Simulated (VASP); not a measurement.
**GaF: single point with r2SCAN0**

The system is GaF.

```
CELL_PARAMETERS angstrom
0.00000 2.84624 2.84624
2.84624 0.00000 2.84624
2.84624 2.84624 0.00000
ATOMIC_POSITIONS crystal
Ga 0.25000 0.25000 0.25000
F 0.00000 0.00000 0.00000
```

- Program: VASP 6.6.1
- Task: single point
- Functional: r2SCAN0
- Potentials or basis: VASP PAW PBE potentials, release 64 (Ga_d, F)
- Cutoff: 520 eV
- k mesh: 4 × 4 × 4
- Occupations: fermi-dirac, width 0.05 eV
- Spin: no spin polarisation
- Dipole correction: no
- Grid for exact exchange (PRECFOCK): Normal
- Further INCAR settings: ALGO = Normal; EDIFF = 1e-06; NBANDS = 17
- Share of exact exchange: 0.25

```yaml
Pressure: -1.2 GPa
Band_gap_on_the_k_mesh: 3.96 eV
```

Levels at points of the mesh, in eV from the valence-band top:
```
           k point  band 8  band 9  band 10  band 11  band 12  band 13
(0.00, 0.00, 0.00)   -4.30   -4.30    -4.19     8.76     8.76     8.76
(0.50, 0.00, 0.00)   -4.44   -4.44    -1.09     4.40     8.65     8.65
(0.50, 0.50, 0.00)   -4.70   -4.70     0.00     3.96     8.25     8.25
```

It took 7.1 min on 1 thread of Intel(R) Xeon(R) Platinum 8488C (Sapphire Rapids), on a shared host, peak memory 0.18 GiB.

Caveat: the k points lie up to 0.48 Å⁻¹ apart; the PAW data sets were made with another functional, which shifts forces and pressure a little. A k mesh can miss the band edges.
